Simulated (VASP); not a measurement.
Crystal: Sn2Te3Se.

```
Sn Te Se
1.0
    10.17210    0.00000    0.00000
    -5.08605    8.80930    0.00000
     0.00000    0.00000    3.07584
Sn Te Se
2 3 1
Direct
  0.33333 0.66667 0.50000
  0.66667 0.33333 0.50000
  0.50000 0.00000 0.50000
  0.00000 0.50000 0.50000
  0.50000 0.50000 0.50000
  0.00000 0.00000 0.50000
```

The cell was generated, and may not be a known phase.

- Program: VASP 6.6.1
- Task: relaxation of cell and atoms
- Functional: PBE
- Potentials or basis: VASP PAW PBE potentials, release 64 (Sn_d, Te, Se)
- Cutoff: 600 eV
- k mesh: 3 × 3 × 6
- Occupations: gaussian, width 0.1 eV
- Spin: no spin polarisation

At the start: pressure -0.8 GPa; volume 45.94 Å³/atom.

**Question.** Where does the relaxation end?

**Answer.** Over 10 steps the energy falls by 76.3 meV/atom and the volume is 45.87 Å³/atom (-0.1 %); space group P6/mmm (No. 191, to 0.1 Å) before and after.

The path:
```tsv
step	energy change (eV)	largest force (eV/Å)	pressure (GPa)	volume (Å³)
1	0.0000	0.0000	-0.79	275.62
2	-0.4019	0.0000	0.41	266.29
3	-0.4156	0.0000	0.67	265.04
4	-0.4101	0.0000	1.31	262.51
5	-0.4190	0.0000	0.90	264.07
6	-0.4562	0.0000	0.22	272.82
7	-0.4578	0.0000	0.06	275.14
8	-0.4577	0.0000	0.08	274.91
9	-0.4578	0.0000	-0.04	275.56
10	-0.4580	0.0000	0.02	275.23
```

Final structure:
```
CELL_PARAMETERS angstrom
10.53814 0.00000 0.00000
-5.26907 9.12630 0.00000
0.00000 0.00000 2.86180
ATOMIC_POSITIONS crystal
Sn 0.33333 0.66667 0.50000
Sn 0.66667 0.33333 0.50000
Te 0.50000 0.00000 0.50000
Te 0.00000 0.50000 0.50000
Te 0.50000 0.50000 0.50000
Se 0.00000 0.00000 0.50000
```

Timing: the PBE cell relaxation behind this (6 atoms in its input) took 35 min (wall time) on one MPI rank of Intel Xeon 8259CL. Launch command: `mpirun -np 1 vasp_std > vasp.out`. The host was shared with other jobs.
